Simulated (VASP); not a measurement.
# In (I4/mmm) in VASP: a series of runs

In is run at these levels: LDA; tasks: single point.

Program: VASP 6.6.1. These are calculated values, not measurements. Logs are shortened: lines on timing, memory, paths and dates and some standing lists are left out, and cuts for length are marked.

### 1 The cell of the first run

Symmetry: I4/mmm, No. 139, tetragonal system. Conventional cell: a = 3.186 Å, b = 3.186 Å, c = 4.847 Å, α = 90.00°, β = 90.00°, γ = 90.00°. Within 4.2 Å of In (site symmetry 4/mmm) lie 12 In at 3.19 to 3.31 Å.

### 2 Single point, LDA (24.60 Å³/atom)

Input file INCAR:

```
PREC = Accurate
ENCUT = 520
EDIFF = 1E-6
ISMEAR = -1
SIGMA = 0.05
LREAL = F
LASPH = T
NELM = 80
ALGO = Normal
ISIF = 2
LWAVE = F
LCHARG = T
LELF = T
LVHAR = T
NBANDS = 12
ISYM = 0
```

Input file KPOINTS:

```
regular mesh
0
Gamma
  12 12 14
```

Input file POSCAR:

```
In
1.0
   -1.5929539507      1.5929539507      2.4234470537
    1.5929539507     -1.5929539507      2.4234470537
    1.5929539507      1.5929539507     -2.4234470537
In
1
Direct
    0.0000000000      0.0000000000      0.0000000000
```

Potentials or basis: VASP PAW LDA potentials, release 64 (In_d).

The run is started by

```
cat potpaw_LDA.64/In_d/POTCAR > POTCAR
mpirun -np 1 vasp_std > vasp.out
```

OUTCAR:

```text
PREC = Accurate
   ENCUT = 520
   EDIFF = 1E-6
   ISMEAR = -1
   LREAL = F
   LASPH = T
   NELM = 80
   ISIF = 2
   ISYM = 0

 ion  position               nearest neighbor table
   1  0.000  0.000  0.000-

IMPORTANT INFORMATION: All symmetrisations will be switched off!
NOSYMM: (Re-)initialisation of all symmetry stuff for point group C_1.

----------------------------------------------------------------------------------------

                                     Primitive cell

  volume of cell :      24.5980

  direct lattice vectors                    reciprocal lattice vectors
    -1.592953951  1.592953951  2.423447054     0.000000000  0.313882269  0.206317691
     1.592953951 -1.592953951  2.423447054     0.313882269  0.000000000  0.206317691
     1.592953951  1.592953951 -2.423447054     0.313882269  0.313882269  0.000000000

  length of vectors
     3.308791350  3.308791350  3.308791350     0.375618248  0.375618248  0.443896561

  position of ions in fractional coordinates (direct lattice)
     0.000000000  0.000000000  0.000000000

  ion indices of the primitive-cell ions
   primitive index   ion index
                 1           1

----------------------------------------------------------------------------------------

 KPOINTS: regular mesh

Automatic generation of k-mesh.
 Grid dimensions read from file:
 generate k-points for:   12   12   14

 Generating k-lattice:

  Cartesian coordinates                     Fractional coordinates (reciprocal lattice)
     0.000000000  0.026156856  0.017193141     0.083333333 -0.000000000  0.000000000
     0.026156856  0.000000000  0.017193141    -0.000000000  0.083333333  0.000000000
     0.022420162  0.022420162  0.000000000     0.000000000  0.000000000  0.071428571

  Length of vectors
     0.031301521  0.031301521  0.031706897

  Shift w.r.t. Gamma in fractional coordinates (k-lattice)
     0.000000000  0.000000000  0.000000000

 -----------------------------------------------------------------------------
|                                                                             |
|           W    W    AA    RRRRR   N    N  II  N    N   GGGG   !!!           |
|           W    W   A  A   R    R  NN   N  II  NN   N  G    G  !!!           |
|           W    W  A    A  R    R  N N  N  II  N N  N  G       !!!           |
|           W WW W  AAAAAA  RRRRR   N  N N  II  N  N N  G  GGG   !            |
|           WW  WW  A    A  R   R   N   NN  II  N   NN  G    G                |
|           W    W  A    A  R    R  N    N  II  N    N   GGGG   !!!           |
|                                                                             |
|     Your reciprocal lattice and k-lattice belong to different lattice       |
|     classes:                                                                |
|                                                                             |
|        The reciprocal lattice is body-centered tetragonal,                  |
|        whereas your k-lattice is base-centered monoclinic.                  |
|                                                                             |
|     Results are often still useful ...                                      |
|                                                                             |
 -----------------------------------------------------------------------------

 WARNING: IBZKPT: internal override: KBLOWUP is changed to .FALSE.
      ... skipping the blow-up phase ...

 Subroutine IBZKPT returns following result:
 ===========================================

 Found   1012 irreducible k-points:

 Following reciprocal coordinates:
            Coordinates               Weight
  0.000000  0.000000  0.000000      1.000000
  0.083333 -0.000000 -0.000000      2.000000
  0.166667 -0.000000  0.000000      2.000000
  0.250000 -0.000000  0.000000      2.000000
  0.333333 -0.000000 -0.000000      2.000000
  0.416667 -0.000000  0.000000      2.000000
[... 16 lines left out ...]
  0.250000  0.166667 -0.000000      2.000000
  0.333333  0.166667  0.000000      2.000000
 [... further k-points ...]
   k-points           NKPTS =   1012   k-points in BZ     NKDIM =   1012   number of bands    NBANDS=     12
   number of dos      NEDOS =    301   number of ions     NIONS =      1
   total plane-waves  NPLWV =  21952
   dimension x,y,z NGX =    28 NGY =   28 NGZ =   28
   dimension x,y,z NGXF=    56 NGYF=   56 NGZF=   56
   ions per type =               1
   NGX,Y,Z   is equivalent  to a cutoff of  14.07, 14.07, 14.07 a.u.
   NGXF,Y,Z  is equivalent  to a cutoff of  28.14, 28.14, 28.14 a.u.
 SYSTEM =  unknown system
   PREC   = accura    normal or accurate (medium, high low for compatibility)
   ISTART =      0    job   : 0-new  1-cont  2-samecut
   ICHARG =      2    charge: 1-file 2-atom 10-const
   ISPIN  =      1    spin polarized calculation?
   LNONCOLLINEAR =      F non collinear calculations
   LSORBIT =      F    spin-orbit coupling
   LASPH  =      T    aspherical Exc in radial PAW
   ENCUT  =  520.0 eV  38.22 Ry    6.18 a.u.   6.15  6.15  6.15*2*pi/ulx,y,z
   NELM   =     80;   NELMIN=  2; NELMDL= -5     # of ELM steps
   EDIFF  = 0.1E-05   stopping-criterion for ELM
   LREAL  =      F    real-space projection
   EDIFFG = 0.1E-04   stopping-criterion for IOM
   NSW    =      0    number of steps for IOM
   IBRION =     -1    ionic relax: 0-MD 1-quasi-New 2-CG
   NFREE  =      0    steps in history (QN), initial steepest desc. (CG)
   ISIF   =      2    stress and relaxation
   ISYM   =      0    0-nonsym 1-usesym 2-fastsym
   POTIM  = 0.5000    time-step for ionic-motion
   TEBEG  =    0.0;   TEEND  =   0.0 temperature during run
   PSTRESS=    0.0 pullay stress
   NELECT =      13.0000    total number of electrons
   NUPDOWN=      -1.0000    fix difference up-down
   EMIN   =  10.00;   EMAX   =-10.00  energy-range for DOS
   EFERMI =   0.00;   METHOD = LEGACY
   ISMEAR =    -1;   SIGMA  =   0.05  broadening in eV -4-tet -1-fermi 0-gaus
   EFERMI_NEDOS =   21; number of points for ismear=-14 and -15
   IALGO  =     38    algorithm
   IMIX   =      4    mixing-type and parameters
     AMIX     =   0.40;   BMIX     =  1.00
     AMIX_MAG =   1.60;   BMIX_MAG =  1.00
  volume/ion in A,a.u.               =      24.60       166.00
  Fermi-wavevector in a.u.,A,eV,Ry     =   1.323598  2.501237 23.836189  1.751911
  Thomas-Fermi vector in A             =   2.453194
   LORBIT       =      0    0 simple, 1 ext, 2 COOP (PROOUT), +10 PAW based schemes
   GGA     = CA    functional components
   LHFCALC =     F    Hartree Fock is set to
   AEXX    =    0.0000 exact exchange contribution
   IVDW    =     0    specifies the selected vdW correction
   LEPSILON=     F    determine dielectric tensor
   LRPA    =     F    only Hartree local field effects (RPA)
 non-spin polarized calculation
  energy-cutoff  :      520.00
  volume of cell :       24.60
 maximum number of plane-waves:       678
 NGX is ok and might be reduce to    28

 number of electron      12.9999996 magnetization

 Free energy of the ion-electron system (eV)
  ---------------------------------------------------
  ext. energy  EPLUGINS =         0.00000000
  ---------------------------------------------------
  free energy    TOTEN  =        -3.21723054 eV

  energy without entropy =       -3.21337907  energy(sigma->0) =       -3.21530480

 E-fermi :   7.9301     XC(G=0): -10.8233

 val. band max:        7.9249433325   @ k =   0.3333   0.0833  -0.0000
 cond. band min:       7.9399656693   @ k =   0.3333  -0.4167   0.2143
 fundamental gap:      0.0150223368
 Fermi energy:         7.9300547265

 k-point     1 :       0.0000    0.0000    0.0000
  band No.  band energies     occupation
      1      -6.7653      2.00000
      2      -6.6404      2.00000
      3      -6.6392      2.00000
      4      -6.5397      2.00000
      5      -6.4179      2.00000
      6      -2.0611      2.00000
      7      18.9248      0.00000
      8      18.9263      0.00000
      9      19.1156      0.00000
     10      19.7495      0.00000
     11      22.5046      0.00000
     12      22.6027      0.00000

 k-point     2 :       0.0833   -0.0000   -0.0000
  band No.  band energies     occupation
      1      -6.7527      2.00000
      2      -6.6411      2.00000
      3      -6.6269      2.00000
      4      -6.5371      2.00000
      5      -6.4231      2.00000
      6      -1.9012      2.00000
      7      17.1184      0.00000
      8      18.6665      0.00000
      9      18.7364      0.00000
     10      19.6277      0.00000
     11      22.8598      0.00000
     12      23.0150      0.00000

 k-point     3 :       0.1667   -0.0000    0.0000
  band No.  band energies     occupation
      1      -6.7313      2.00000
      2      -6.6504      2.00000
      3      -6.5984      2.00000
      4      -6.5132      2.00000
      5      -6.4303      2.00000
      6      -1.4158      2.00000
      7      14.1507      0.00000
      8      17.8681      0.00000
      9      18.3446      0.00000
     10      19.6200      0.00000
     11      21.8149      0.00000
     12      24.0841      0.00000

 k-point     4 :       0.2500   -0.0000    0.0000
  band No.  band energies     occupation
      1      -6.7287      2.00000
      2      -6.6737      2.00000
      3      -6.5840      2.00000
      4      -6.4478      2.00000
      5      -6.4145      2.00000
      6      -0.5938      2.00000
      7      11.2418      0.00000
      8      17.0471      0.00000
      9      17.9650      0.00000
     10      19.5771      0.00000
     11      20.9410      0.00000
     12      23.4966      0.00000

 k-point     5 :       0.3333   -0.0000   -0.0000
  band No.  band energies     occupation
      1      -6.7462      2.00000
      2      -6.6999      2.00000
      3      -6.5964      2.00000
      4      -6.3708      2.00000
      5      -6.3629      2.00000
      6       0.5689      2.00000
      7       8.5453      0.00001
      8      16.3630      0.00000
      9      17.6820      0.00000
     10      19.4664      0.00000
     11      20.3484      0.00000
     12      22.5747      0.00000
[... 228 lines left out ...]
      1      -6.7307      2.00000
      2      -6.6337      2.00000
      3      -6.5912      2.00000
      4      -6.5185      2.00000
      5      -6.4132      2.00000
      6      -1.0552      2.00000
      7      13.3760      0.00000
      8      15.7877      0.00000
      9      18.5199      0.00000
     10      20.3002      0.00000
     11      20.8988      0.00000
     12      22.8903      0.00000

 k-point    22 :       0.1667    0.1667    0.0000
  band No.  band energies     occupation
      1      -6.7095      2.00000
      2      -6.6239      2.00000
      3      -6.5720      2.00000
      4      -6.5284      2.00000
      5      -6.3962      2.00000
      6      -0.3631      2.00000
      7      12.7406      0.00000
      8      13.0301      0.00000
      9      17.7188      0.00000
     10      20.5637      0.00000
     11      21.2066      0.00000
     12      22.2605      0.00000

 k-point    23 :       0.2500    0.1667   -0.0000
  band No.  band energies     occupation
      1      -6.6890      2.00000
      2      -6.6530      2.00000
      3      -6.5656      2.00000
      4      -6.4753      2.00000
      5      -6.3845      2.00000
      6       0.6629      2.00000
      7      10.1281      0.00000
      8      12.6809      0.00000
      9      16.5721      0.00000
     10      19.4166      0.00000
     11      21.6330      0.00000
     12      22.9137      0.00000

 k-point    24 :       0.3333    0.1667    0.0000
  band No.  band energies     occupation
      1      -6.7048      2.00000
      2      -6.6592      2.00000
      3      -6.5852      2.00000
      4      -6.3955      2.00000
      5      -6.3695      2.00000
      6       2.0134      2.00000
      7       7.6258      1.99545
      8      12.7621      0.00000
      9      15.5796      0.00000
     10      18.4069      0.00000
     11      21.7068      0.00000
     12      23.5637      0.00000

 [... further k-points ...]

------------------------ aborting loop because EDIFF is reached ----------------------------------------

  FORCE on cell =-STRESS in cart. coord.  units (eV):
  Direction    XX          YY          ZZ          XY          YZ          ZX
  --------------------------------------------------------------------------------------
  -------------------------------------------------------------------------------------
  Total       -0.0099726     -0.0099700      0.0736279     -0.0500329      0.0329335      0.0329349
  in kB       -0.6495625     -0.6493880      4.7957128     -3.2588659      2.1451070      2.1451965
  external PRESSURE =       1.1655874 kB  Pullay stress =       0.0000000 kB

 VOLUME and BASIS-vectors are now :
 -----------------------------------------------------------------------------
  energy-cutoff  :      520.00
  volume of cell :       24.60
      direct lattice vectors                 reciprocal lattice vectors
    -1.592953951  1.592953951  2.423447054     0.000000000  0.313882269  0.206317691
     1.592953951 -1.592953951  2.423447054     0.313882269  0.000000000  0.206317691
     1.592953951  1.592953951 -2.423447054     0.313882269  0.313882269  0.000000000

 POSITION                                       TOTAL-FORCE (eV/Angst)
 -----------------------------------------------------------------------------------
      0.00000      0.00000      0.00000        -0.000000      0.000000      0.000005
 -----------------------------------------------------------------------------------
    total drift:                               -0.000000      0.000000      0.000005

  FREE ENERGIE OF THE ION-ELECTRON SYSTEM (eV)
  ---------------------------------------------------
  free  energy   TOTEN  =        -3.2172305350 eV

  energy  without entropy=       -3.2133790733  energy(sigma->0) =       -3.21530480
```

It took 2.5 min on 1 thread of Intel Xeon 6975P-C (Granite Rapids), shared host; peak memory 0.37 GiB.

What came out:

- Free energy: -3.2172 eV
- Pressure: 0.1 GPa
- Band gap on the k mesh: zero (an odd number of electrons rules out a gap without spin polarisation)

Levels at points of the mesh, in eV from the Fermi level:
```csv
k point,band 4,band 5,band 6,band 7,band 8,band 9
"(0.00, 0.00, 0.00)",-14.47,-14.35,-9.99,10.99,11.00,11.19
"(0.50, 0.00, 0.00)",-14.24,-14.20,-4.38,-3.61,7.82,9.53
"(0.00, 0.50, 0.00)",-14.24,-14.20,-4.38,-3.61,7.82,9.53
"(0.50, 0.50, 0.00)",-14.22,-14.12,-2.13,-1.56,3.61,4.04
"(0.00, 0.00, 0.50)",-14.22,-14.12,-2.13,-1.56,3.61,4.04
"(0.50, 0.00, 0.50)",-14.24,-14.20,-4.38,-3.61,7.82,9.53
"(0.00, 0.50, 0.50)",-14.24,-14.20,-4.38,-3.61,7.82,9.53
"(0.50, 0.50, 0.50)",-14.19,-14.19,-2.91,-2.88,4.85,4.85
```

Caveat: spin-orbit coupling is left out, which moves the levels of the heavy elements.

### 3 Single point, LDA (25.12 Å³/atom)

This run uses another cell than the first one, of 25.12 Å³/atom.

Input file INCAR:

```
SYSTEM = In
PREC = Accurate
ENCUT = 520
EDIFF = 1E-6
ISMEAR = -1
SIGMA = 0.05
LREAL = .False.
LASPH = .True.
NELM = 60
ALGO = Normal
ISIF = 2
LWAVE = .False.
LCHARG = .True.
GGA = CA
LELF = .True.
LVHAR = .True.
NBANDS = 12
ISYM = 0
```

Input file KPOINTS:

```
Automatic mesh
0
Gamma
  12 12 14
  0 0 0
```

Input file POSCAR:

```
In
1.0
   -1.6041723059      1.6041723059      2.4405141445
    1.6041723059     -1.6041723059      2.4405141445
    1.6041723059      1.6041723059     -2.4405141445
In
1
Direct
    0.0000000000      0.0000000000      0.0000000000
```

Potentials or basis: VASP PAW LDA potentials, release 64 (In_d).

The run is started by

```
cat potpaw_LDA.64/In_d/POTCAR > POTCAR
mpirun -np 1 vasp_std > vasp.out
```

Wall time 2.2 min (1 thread of Intel Xeon 6975P-C (Granite Rapids), shared host); peak memory 0.37 GiB.

Results (log left out):

- Free energy: -3.2162 eV
- Pressure: -0.9 GPa
- Band gap on the k mesh: zero (an odd number of electrons rules out a gap without spin polarisation)

Stress tensor (GPa, compression positive):
```
-1.06 -0.27  0.20
-0.27 -1.06  0.20
 0.20  0.20 -0.54
```

Levels at points of the mesh, in eV from the Fermi level:
| k point | band 3 | band 4 | band 5 | band 6 | band 7 | band 8 | band 9 | band 10 |
| --- | --- | --- | --- | --- | --- | --- | --- | --- |
| (0.00, 0.00, 0.00) | -14.54 | -14.44 | -14.33 | -9.83 | 10.81 | 10.81 | 10.99 | 11.79 |
| (0.50, 0.00, 0.00) | -14.52 | -14.23 | -14.19 | -4.36 | -3.51 | 7.71 | 9.37 | 11.32 |
| (0.00, 0.50, 0.00) | -14.52 | -14.23 | -14.19 | -4.36 | -3.51 | 7.71 | 9.37 | 11.32 |
| (0.50, 0.50, 0.00) | -14.23 | -14.20 | -14.11 | -2.05 | -1.61 | 3.57 | 4.01 | 7.33 |
| (0.00, 0.00, 0.50) | -14.22 | -14.21 | -14.11 | -2.06 | -1.61 | 3.57 | 4.01 | 7.33 |
| (0.50, 0.00, 0.50) | -14.52 | -14.23 | -14.19 | -4.36 | -3.51 | 7.71 | 9.37 | 11.32 |
| (0.00, 0.50, 0.50) | -14.52 | -14.23 | -14.19 | -4.36 | -3.51 | 7.71 | 9.37 | 11.32 |
| (0.50, 0.50, 0.50) | -14.21 | -14.18 | -14.17 | -2.93 | -2.79 | 4.80 | 4.80 | 8.50 |

Caveat: spin-orbit coupling is left out, which moves the levels of the heavy elements.

### 4 Single point, LDA (25.64 Å³/atom)

This run uses another cell than the first one, of 25.64 Å³/atom.

INCAR, as its differences from that of step 3:

```diff
@@ -3,3 +3,3 @@
 ENCUT = 520
-EDIFF = 1E-6
+EDIFF = 1E-7
 ISMEAR = -1
@@ -13,6 +13,5 @@
 LCHARG = .True.
-GGA = CA
 LELF = .True.
 LVHAR = .True.
+ISYM = 0
 NBANDS = 12
-ISYM = 0
```

Input file KPOINTS:

```
regular mesh
0
Gamma
  12 12 14
  0 0 0
```

Input file POSCAR:

```
In
1.0
   -1.6152359128      1.6152359128      2.4573458084
    1.6152359128     -1.6152359128      2.4573458084
    1.6152359128      1.6152359128     -2.4573458084
In
1
Direct
    0.0000000000      0.0000000000      0.0000000000
```

The run is started by

```
cat potpaw_LDA.64/In_d/POTCAR > POTCAR
mpirun -np 1 vasp_std > vasp.out
```

Run time: 2.9 min. Hardware: 1 thread of Intel Xeon 6975P-C (Granite Rapids), shared host; peak memory 0.39 GiB.

Results (log left out):

```
Free energy            : -3.2121 eV
Pressure               : -1.8 GPa
Band gap on the k mesh : zero (an odd number of electrons rules out a gap without spin polarisation)
```

Stress tensor (GPa, compression positive):
```
-1.94 -0.22  0.18
-0.22 -1.94  0.18
 0.18  0.18 -1.45
```

Levels at points of the mesh, in eV from the Fermi level:
| k point | band 3 | band 4 | band 5 | band 6 | band 7 | band 8 | band 9 | band 10 |
| --- | --- | --- | --- | --- | --- | --- | --- | --- |
| (0.00, 0.00, 0.00) | -14.51 | -14.42 | -14.31 | -9.68 | 10.63 | 10.63 | 10.80 | 11.75 |
| (0.50, 0.00, 0.00) | -14.49 | -14.21 | -14.17 | -4.35 | -3.41 | 7.59 | 9.22 | 11.28 |
| (0.00, 0.50, 0.00) | -14.49 | -14.21 | -14.17 | -4.35 | -3.41 | 7.59 | 9.22 | 11.28 |
| (0.50, 0.50, 0.00) | -14.21 | -14.19 | -14.10 | -1.98 | -1.65 | 3.54 | 3.97 | 7.22 |
| (0.00, 0.00, 0.50) | -14.21 | -14.19 | -14.10 | -1.99 | -1.65 | 3.54 | 3.97 | 7.22 |
| (0.50, 0.00, 0.50) | -14.49 | -14.21 | -14.17 | -4.35 | -3.41 | 7.59 | 9.22 | 11.28 |
| (0.00, 0.50, 0.50) | -14.49 | -14.21 | -14.17 | -4.35 | -3.41 | 7.59 | 9.22 | 11.28 |
| (0.50, 0.50, 0.50) | -14.20 | -14.16 | -14.16 | -2.94 | -2.70 | 4.75 | 4.76 | 8.41 |

Caveat: spin-orbit coupling is left out, which moves the levels of the heavy elements.

### 5 Summary

| cell | gap on the mesh (eV) | pressure (GPa) |
| --- | --- | --- |
| a = 3.309 Å, angles 122.4, 122.4, 85.8°, 1 atom | none | 0.1 |
| a = 3.332 Å, angles 122.4, 122.4, 85.8°, 1 atom | none | -0.9 |
| a = 3.355 Å, angles 122.4, 122.4, 85.8°, 1 atom | none | -1.8 |

Alike in all rows: task single point; level LDA; potentials or basis VASP PAW LDA potentials, release 64 (In_d); no spin polarisation; k mesh 12 × 12 × 14; cutoff (eV) 520; smearing fermi-dirac 0.05 eV.

Caveats: spin-orbit coupling is left out, which moves the levels of the heavy elements.

Total energies depend on the potentials used, so only differences within one code and one set of settings carry meaning.
